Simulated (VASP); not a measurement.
Here is a VASP 6.6.1 calculation.

INCAR

```
SYSTEM = Ti3N5
ALGO     = Normal         ! electronic algorithm
DIPOL    = 0.5 0.5 0.347
EDIFF    = 1E-6           ! SCF threshold, eV
ENCUT    = 520            ! plane-wave cutoff, eV
GGA      = PE             ! functional
IDIPOL   = 3            
ISIF     = 2              ! what is computed and relaxed
ISMEAR   = 0              ! smearing method
ISPIN    = 2              ! spin polarisation
LASPH    = .True.         ! aspherical terms in the spheres
LCHARG   = .False.        ! write CHGCAR
LDIPOL   = .True.       
LMAXMIX  = 4              ! l up to which the mixer works
LORBIT   = 11             ! projections on sites
LREAL    = .False.        ! projectors in reciprocal space
LWAVE    = .False.        ! write WAVECAR
MAGMOM   = 0 0 0 0 3 0 0 0 ! initial moments
NBANDS   = 44             ! bands
NELM     = 150            ! most SCF steps
PREC     = Accurate       ! precision mode
SIGMA    = 0.1            ! smearing width, eV
```

KPOINTS

```
k-points
0
Gamma
  9 9 1
  0 0 0
```

The input POSCAR:

```
Ti3N5
1.0
    3.0028555063      0.0000000000      0.0000000000
   -1.5014277532      2.6005491524      0.0000000000
    0.0000000000      0.0000000000     24.1233847547
N Ti
5 3
Direct
    0.3333333333      0.6666666667      0.1658142106
    0.0000000000      0.0000000000      0.2674509120
    0.6666666667      0.3333333333      0.3654788005
    0.3333333333      0.6666666667      0.4611038156
    0.4444444444      0.5555555556      0.5477417406
    0.6666666667      0.3333333333      0.2166325614
    0.3333333333      0.6666666667      0.3190139885
    0.0000000000      0.0000000000      0.4290633808
```

Potentials or basis: VASP PAW PBE potentials, release 64 (N, Ti_sv).

Launch:

```sh
$ cat potpaw_PBE.64/N/POTCAR potpaw_PBE.64/Ti_sv/POTCAR > POTCAR
$ mpirun -np 1 vasp_std > vasp.out
```

(1) What does it give for the site moments?

(2) Estimate the largest force.

(3) Predict the net moment.

## Answers

(1) N -0.01, +0.01, +0.00, +1.83 (each value once); Ti +0.00, -0.01, +0.15 μB.

(2) 5.697 eV/Å.

(3) 2.89 μB per cell.

Cost: the PBE single point behind this (8 atoms in its input) took 15 min of wall time on one MPI rank of Intel Xeon Platinum 8488C (Sapphire Rapids). The host was shared with other jobs.
